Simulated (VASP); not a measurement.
Write the native input for VASP 6.6.1 that does the following.

- Task: single point
- Functional: B3LYP
- Potentials or basis: VASP PAW PBE potentials, release 64 (Zn, S)
- Cutoff: 520 eV
- k mesh: 5 × 5 × 5
- Occupations: fermi-dirac, width 0.05 eV
- Spin: no spin polarisation
- Dipole correction: no
- Grid for exact exchange (PRECFOCK): Normal
- Further INCAR settings: ALGO = Normal; EDIFF = 1e-06; NBANDS = 16
- Share of exact exchange: 0.2

ZnS:

```xyz
2
Lattice="0.0000 2.7376 2.7376 2.7376 0.0000 2.7376 2.7376 2.7376 0.0000" Properties=species:S:1:pos:R:3 pbc="T T T"
Zn    4.1063    4.1063    4.1063
S     0.0000    0.0000    0.0000
```

These files were run (other wordings do the same):

POSCAR

```
ZnS
1.0
    0.0000000000      2.7375567091      2.7375567091
    2.7375567091      0.0000000000      2.7375567091
    2.7375567091      2.7375567091      0.0000000000
Zn S
1 1
Direct
    0.7500000000      0.7500000000      0.7500000000
    0.0000000000      0.0000000000      0.0000000000
```

INCAR.step1

```
ALGO = Normal ; EDIFF = 1E-5
ENCUT = 520 ; GGA = PE
ISIF = 2 ; ISMEAR = -1
LASPH = T ; LCHARG = F
LREAL = F ; LWAVE = T
NBANDS = 16 ; NELM = 80
PREC = Accurate ; SIGMA = 0.05
```

INCAR.step2

```
AEXX = 0.2 ; AGGAC = 0.81
AGGAX = 0.72 ; ALDAC = 0.19
ALGO = Normal ; EDIFF = 1E-6
ENCUT = 520 ; GGA = B3
ISIF = 2 ; ISMEAR = -1
ISTART = 1 ; LASPH = T
LCHARG = F ; LHFCALC = T
LREAL = F ; LWAVE = F
NBANDS = 16 ; NELM = 80
PREC = Accurate ; PRECFOCK = Normal
SIGMA = 0.05
```

KPOINTS

```
k-points
0
Gamma
  5 5 5
```

Potentials or basis: VASP PAW PBE potentials, release 64 (Zn, S).

Command:

```console
$ cat potpaw_PBE.64/Zn/POTCAR potpaw_PBE.64/S/POTCAR > POTCAR
$ cp INCAR.step1 INCAR
$ mpirun -np 1 vasp_std > vasp.out
$ cp INCAR.step2 INCAR
$ mpirun -np 1 vasp_std > vasp.out
```

It gave:

| Quantity | Value |
| --- | --- |
| Pressure | 0.5 GPa |
| Band gap on the k mesh | 3.46 eV |

Caveat: the PAW data sets were made with another functional, which shifts forces and pressure a little.

Run time: 40 min on 1 thread of Intel Xeon 8259CL, with other jobs on the host, peak memory 0.15 GiB.
